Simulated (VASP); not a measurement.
## W: relaxation of cell and atoms with PBE

The system is W.

```
W
1.0
    -1.59261    1.59261    1.59261
     1.59261   -1.59261    1.59261
     1.59261    1.59261   -1.59261
W
1
Direct
  0.00000 0.00000 0.00000
```

```json
{"Program": "VASP 6.6.1", "Task": "relaxation of cell and atoms", "Functional": "PBE", "Potentials or basis": "VASP PAW PBE potentials, release 64 (W_sv)", "Cutoff": "500 eV", "k mesh": "18 × 18 × 18", "Occupations": "gaussian, width 0.1 eV", "Spin": "no spin polarisation", "Dipole correction": "no", "Further INCAR settings": "ALGO = Normal; EDIFF = 1e-07; IBRION = 2; EDIFFG = -0.002; NSW = 100; ISIF = 3"}
```

```yaml
Pressure_after_relaxing: 0.0 GPa
Band_gap_on_the_k_mesh: zero (bands 7 and 8 overlap by 6.23 eV)
```

Final structure:
```
W
1.0
    -1.59261    1.59261    1.59261
     1.59261   -1.59261    1.59261
     1.59261    1.59261   -1.59261
W
1
Direct
  0.00000 0.00000 0.00000
```

Levels at points of the mesh, in eV from the Fermi level:
```
           k point  band 4  band 5  band 6  band 7  band 8  band 9  band 10  band 11
(0.00, 0.00, 0.00)  -37.79   -9.53   -1.19   -1.19   -1.19    2.22     2.22    14.47
(0.50, 0.00, 0.00)  -37.80   -6.15   -3.47    0.61    2.10    3.06     5.99    10.78
(0.50, 0.50, 0.50)  -38.64   -5.68   -5.68    5.03    5.03    5.03     8.10     8.10
```

Wall time 49 s on 1 thread of Intel Xeon 8481C (shared host), peak memory 0.15 GiB.

Caveat: spin-orbit coupling is left out, which moves the levels of the heavy elements.
